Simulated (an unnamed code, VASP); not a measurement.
**KI: VASP beside the unnamed code**

Contents of INCAR:

```
PREC = Accurate ; ENCUT = 520
EDIFF = 1E-6 ; ISMEAR = 0
SIGMA = 0.05 ; LREAL = False
LASPH = True ; NELM = 80
ALGO = Normal ; ISIF = 2
LWAVE = False ; LCHARG = False
GGA = PS ; NBANDS = 15
```

File KPOINTS:

```
regular mesh
0
Gamma
  6 6 6
```

Contents of POSCAR:

```
KI
1.0
    4.2911966600      0.0000000000      0.0000000000
    0.0000000000      4.2911966600      0.0000000000
    0.0000000000      0.0000000000      4.6344923928
K I
1 1
Direct
    0.0000000000      0.0000000000      0.0000000000
    0.5000000000      0.5000000000      0.5000000000
```

Input for the unnamed code:

```yaml
crystal:
  lattice:
    - [4.29119666, 0.0, 0.0]
    - [0.0, 4.29119666, 0.0]
    - [0.0, 0.0, 4.6344923928]
  atoms:
    - { symbol: K, position: [0.0, 0.0, 0.0] }
    - { symbol: I, position: [0.5, 0.5, 0.5] }
basis:
  ecutwfc: 420
kpoints:
  mp_grid: { grid: [6, 6, 6] }
hamiltonian:
  xc: pbesol
scf:
  occupations: { method: gaussian, width: 0.05 }
output:
  forces: true
  stress: true
  eigenvalues: true
```

Change from the starting cell: strain +0.000 along x and y, +0.080 along z, atoms carried along.

Alike in both runs: task single point; functional PBEsol; k mesh 6 × 6 × 6; occupations gaussian, width 0.05 eV; no spin polarisation.

```csv
,VASP,unnamed code
version,VASP 6.6.1,unnamed code
potentials or method,"VASP PAW PBE potentials, release 64 (K_sv, I)","scalar-relativistic, plane waves, PAW"
plane-wave cutoff (eV),520,420
valence electrons in the cell,16,26
```

|  | VASP | unnamed code | unnamed code less VASP |
| --- | --- | --- | --- |
| gap on the k mesh at the Fermi level (eV) | 2.81 | 2.81 | +0.003 |
| least direct gap on the mesh (eV) | 3.11 | 3.11 | +0.003 |
| pressure (GPa) | -1.3 | -1.3 | -0.03 |
| traceless stress, the component that is largest in VASP (GPa) | -1.28 | -1.28 | -0.002 |

VASP's potentials were made for PBE, not for PBEsol. VASP's potentials hold 16 valence electrons a cell and the unnamed code's 26, so a difference there can come from the potentials and not from the codes.

Neither program's run includes spin-orbit coupling.
